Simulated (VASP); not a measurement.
# MgO (Fm-3m) in VASP: single point with PBE

Aim: the single point of MgO with PBE.

All numbers are computed with VASP 6.6.1; they aren't measurements. Logs are shortened: lines on timing, memory, paths and dates and some standing lists are left out, and cuts for length are marked.

**1. The cell of the first run**

The structure is cubic, space group Fm-3m (No. 225). Conventional cell: a = 4.389 Å, b = 4.389 Å, c = 4.389 Å, α = 90.00°, β = 90.00°, γ = 90.00°. Mg (site symmetry m-3m) has 6 O at 2.19 Å within 2.9 Å. O (site symmetry m-3m) has 6 Mg at 2.19 Å within 2.9 Å.

**2. Single point, PBE**

INCAR reads:

```
PREC     = Accurate       # precision mode
ENCUT    = 840            # plane-wave cutoff, eV
EDIFF    = 1E-6           # SCF threshold, eV
ISMEAR   = -1             # smearing method
SIGMA    = 0.0134         # smearing width, eV
LREAL    = F              # projectors in reciprocal space
LASPH    = T              # aspherical terms in the spheres
NELM     = 120            # most SCF steps
ALGO     = Normal         # electronic algorithm
ISIF     = 2              # what is computed and relaxed
LWAVE    = F              # write WAVECAR
LCHARG   = T              # write CHGCAR
GGA      = PE             # functional
LELF     = T              # ELF
LVHAR    = T            
NBANDS   = 15             # bands
GGA_COMPAT= F
```

KPOINTS reads:

```
regular mesh
0
Gamma
  7 7 7
```

POSCAR reads:

```
MgO
1.0
    0.0000000000      2.1944256300      2.1944256300
    2.1944256300      0.0000000000      2.1944256300
    2.1944256300      2.1944256300      0.0000000000
Mg O
1 1
Direct
    0.0000000000      0.0000000000      0.0000000000
    0.5000000000      0.5000000000      0.5000000000
```

Potentials or basis: VASP PAW PBE potentials, release 64 (Mg_sv, O).

Started as:

```sh
> cat potpaw_PBE.64/Mg_sv/POTCAR potpaw_PBE.64/O/POTCAR > POTCAR
> mpirun -np 1 vasp_std > vasp.out
```

OUTCAR:

```text
PREC = Accurate
   ENCUT = 840
   EDIFF = 1E-6
   ISMEAR = -1
   LREAL = F
   LASPH = T
   NELM = 120
   ISIF = 2
   GGA = PE

 ion  position               nearest neighbor table
   1  0.000  0.000  0.000-
   2  0.500  0.500  0.500-

  LATTYP: Found a face centered cubic cell.
 ALAT       =     4.3888512600

  Lattice vectors:

 A1 = (   0.0000000000,   2.1944256300,   2.1944256300)
 A2 = (   2.1944256300,   0.0000000000,   2.1944256300)
 A3 = (   2.1944256300,   2.1944256300,   0.0000000000)

Analysis of symmetry for initial positions (statically):
=====================================================================
 Subroutine PRICEL returns:
 Original cell was already a primitive cell.

 Routine SETGRP: Setting up the symmetry group for a
 face centered cubic supercell.

 Subroutine GETGRP returns: Found 48 space group operations
 (whereof 48 operations were pure point group operations)
 out of a pool of 48 trial point group operations.

The static configuration has the point symmetry O_h .

Analysis of symmetry for dynamics (positions and initial velocities):
=====================================================================
 Subroutine PRICEL returns:
 Original cell was already a primitive cell.

 Routine SETGRP: Setting up the symmetry group for a
 face centered cubic supercell.

 Subroutine GETGRP returns: Found 48 space group operations
 (whereof 48 operations were pure point group operations)
 out of a pool of 48 trial point group operations.

The dynamic configuration has the point symmetry O_h .

 Subroutine INISYM returns: Found 48 space group operations
 (whereof 48 operations are pure point group operations),
 and found     1 'primitive' translations

----------------------------------------------------------------------------------------

                                     Primitive cell

  volume of cell :      21.1345

  direct lattice vectors                    reciprocal lattice vectors
     0.000000000  2.194425630  2.194425630    -0.227850055  0.227850055  0.227850055
     2.194425630  0.000000000  2.194425630     0.227850055 -0.227850055  0.227850055
     2.194425630  2.194425630  0.000000000     0.227850055  0.227850055 -0.227850055

  length of vectors
[... 82 lines left out ...]
   NFREE  =      0    steps in history (QN), initial steepest desc. (CG)
   ISIF   =      2    stress and relaxation
   ISYM   =      2    0-nonsym 1-usesym 2-fastsym
   POTIM  = 0.5000    time-step for ionic-motion
   TEBEG  =    0.0;   TEEND  =   0.0 temperature during run
   PSTRESS=    0.0 pullay stress
   NELECT =      16.0000    total number of electrons
   NUPDOWN=      -1.0000    fix difference up-down
   EMIN   =  10.00;   EMAX   =-10.00  energy-range for DOS
   EFERMI =   0.00;   METHOD = LEGACY
   ISMEAR =    -1;   SIGMA  =   0.01  broadening in eV -4-tet -1-fermi 0-gaus
   EFERMI_NEDOS =   21; number of points for ismear=-14 and -15
   IALGO  =     38    algorithm
   IMIX   =      4    mixing-type and parameters
     AMIX     =   0.40;   BMIX     =  1.00
     AMIX_MAG =   1.60;   BMIX_MAG =  1.00
  volume/ion in A,a.u.               =      10.57        71.31
  Fermi-wavevector in a.u.,A,eV,Ry     =   1.492052  2.819569 30.289551  2.226219
  Thomas-Fermi vector in A             =   2.604629
   LORBIT       =      0    0 simple, 1 ext, 2 COOP (PROOUT), +10 PAW based schemes
   GGA     = PE    functional components
   LHFCALC =     F    Hartree Fock is set to
   AEXX    =    0.0000 exact exchange contribution
   IVDW    =     0    specifies the selected vdW correction
   LEPSILON=     F    determine dielectric tensor
   LRPA    =     F    only Hartree local field effects (RPA)
 non-spin polarized calculation
  energy-cutoff  :      840.00
  volume of cell :       21.13
 maximum number of plane-waves:      1211
 NGX is ok and might be reduce to    30

 number of electron      16.0000008 magnetization

 Free energy of the ion-electron system (eV)
  ---------------------------------------------------
  ext. energy  EPLUGINS =         0.00000000
  ---------------------------------------------------
  free energy    TOTEN  =       -11.81650122 eV

  energy without entropy =      -11.81650122  energy(sigma->0) =      -11.81650122

 E-fermi :   2.4412     XC(G=0): -10.7866

 val. band max:        2.0864407354   @ k =   0.0000   0.0000   0.0000
 cond. band min:       5.7190081975   @ k =   0.0000   0.0000   0.0000
 fundamental gap:      3.6325674620
 Fermi energy:         2.4411850159

 k-point     1 :       0.0000    0.0000    0.0000
  band No.  band energies     occupation
      1     -70.6346      2.00000
      2     -37.3710      2.00000
      3     -37.3710      2.00000
      4     -37.3710      2.00000
      5     -14.5822      2.00000
      6       2.0864      2.00000
      7       2.0864      2.00000
      8       2.0864      2.00000
      9       5.7190      0.00000
     10      17.1865      0.00000
     11      17.1865      0.00000
     12      17.1865      0.00000
     13      20.7874      0.00000
     14      22.4322      0.00000
[... 329 lines left out ...]
      2     -37.4038      2.00000
      3     -37.4020      2.00000
      4     -37.3867      2.00000
      5     -13.3528      2.00000
      6      -0.6530      2.00000
      7      -0.4894      2.00000
      8       0.8219      2.00000
      9      12.2651      0.00000
     10      12.8777      0.00000
     11      13.1917      0.00000
     12      16.7387      0.00000
     13      21.0949      0.00000
     14      23.4036      0.00000
     15      26.9491      0.00000

------------------------ aborting loop because EDIFF is reached ----------------------------------------

  FORCE on cell =-STRESS in cart. coord.  units (eV):
  Direction    XX          YY          ZZ          XY          YZ          ZX
  --------------------------------------------------------------------------------------
  -------------------------------------------------------------------------------------
  Total       -1.5335807     -1.5335807     -1.5335807     -0.0000000      0.0000000      0.0000000
  in kB     -116.2584780   -116.2584780   -116.2584780     -0.0000000      0.0000000      0.0000000
  external PRESSURE =    -116.2584780 kB  Pullay stress =       0.0000000 kB

 VOLUME and BASIS-vectors are now :
 -----------------------------------------------------------------------------
  energy-cutoff  :      840.00
  volume of cell :       21.13
      direct lattice vectors                 reciprocal lattice vectors
     0.000000000  2.194425630  2.194425630    -0.227850055  0.227850055  0.227850055
     2.194425630  0.000000000  2.194425630     0.227850055 -0.227850055  0.227850055
     2.194425630  2.194425630  0.000000000     0.227850055  0.227850055 -0.227850055

 POSITION                                       TOTAL-FORCE (eV/Angst)
 -----------------------------------------------------------------------------------
      0.00000      0.00000      0.00000         0.000000      0.000000     -0.000000
      2.19443      2.19443      2.19443         0.000000      0.000000      0.000000
 -----------------------------------------------------------------------------------
    total drift:                                0.000000      0.000000      0.000000

  FREE ENERGIE OF THE ION-ELECTRON SYSTEM (eV)
  ---------------------------------------------------
  free  energy   TOTEN  =       -11.8165012216 eV

  energy  without entropy=      -11.8165012216  energy(sigma->0) =      -11.81650122
```

stdout:

```text
POSCAR found type information on POSCAR MgO
 POSCAR found :  2 types and       2 ions
 scaLAPACK will be used
 LDA part: xc-table for (Slater+PW92), standard interpolation
 POSCAR, INCAR and KPOINTS ok, starting setup
 FFT: planning ... GRIDC
 FFT: planning ... GRID_SOFT
 FFT: planning ... GRID
 WAVECAR not read
 entering main loop
```

Run time: 13 s. Hardware: 1 thread of Intel Xeon Platinum 8124M at 3.00GHz (Skylake/Cascade Lake), shared host; peak memory 0.16 GiB.

What came out:

```
Free energy            : -11.8165 eV
Pressure               : -11.6 GPa
Band gap on the k mesh : 3.63 eV
```

Caveat: the cell stands under tension. Expect the measured gap to be larger: semilocal functionals such as PBE lack the derivative discontinuity.
